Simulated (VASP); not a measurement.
Input of a VASP 6.6.1 run:

File INCAR:

```
PREC     = Accurate       # precision mode
ENCUT    = 600            # plane-wave cutoff, eV
EDIFF    = 1E-6           # SCF threshold, eV
ISMEAR   = 0              # smearing method
SIGMA    = 0.1            # smearing width, eV
LREAL    = F              # projectors in reciprocal space
LASPH    = T              # aspherical terms in the spheres
NELM     = 120            # most SCF steps
ALGO     = Normal         # electronic algorithm
ISIF     = 2              # what is computed and relaxed
LWAVE    = F              # write WAVECAR
LCHARG   = F              # write CHGCAR
GGA      = PE             # functional
NBANDS   = 24             # bands
GGA_COMPAT= F
```

File KPOINTS:

```
regular mesh
0
Gamma
  6 6 4
```

POSCAR

```
Ta2AsN
1.0
    3.2688383483      0.0000000000      0.0000000000
   -1.6344191742      2.8308970505      0.0000000000
    0.0000000000      0.0000000000      5.2743230189
Ta As N
2 1 1
Direct
    0.6666666667      0.3333333333      0.7500000000
    0.6666666667      0.3333333333      0.2500000000
    0.0000000000      0.0000000000      0.0000000000
    0.3333333333      0.6666666667      0.5000000000
```

Potentials or basis: VASP PAW PBE potentials, release 64 (Ta_pv, As, N).

Run with:

```sh
$ cat potpaw_PBE.64/Ta_pv/POTCAR potpaw_PBE.64/As/POTCAR potpaw_PBE.64/N/POTCAR > POTCAR
$ mpirun -np 1 vasp_std > vasp.out
```

**Question.** Estimate the pressure.

**Answer.** 78.1 GPa.

**Question.** Predict the largest force.

**Answer.** 7.968 eV/Å.

**Question.** Predict the band gap on the k mesh.

**Answer.** Zero (bands 16 and 17 overlap by 2.15 eV).

Forces on the atoms (eV/Å):
```
Ta   0.000  0.000 -7.968
Ta   0.000  0.000  7.968
As   0.000  0.000  0.000
N    0.000  0.000  0.000
```

Caveat: the k points lie up to 0.37 Å⁻¹ apart, too coarse for converged energies and pressures of a metal; spin-orbit coupling is left out, which moves the levels of the heavy elements; forces of over 1 eV/Å act on the atoms, so gaps and moduli don't describe the material at rest.

The PBE single point behind this (4 atoms in its input) needed 36 s on one MPI rank of Intel Xeon (Emerald Rapids). The host was shared, so the time is rough.
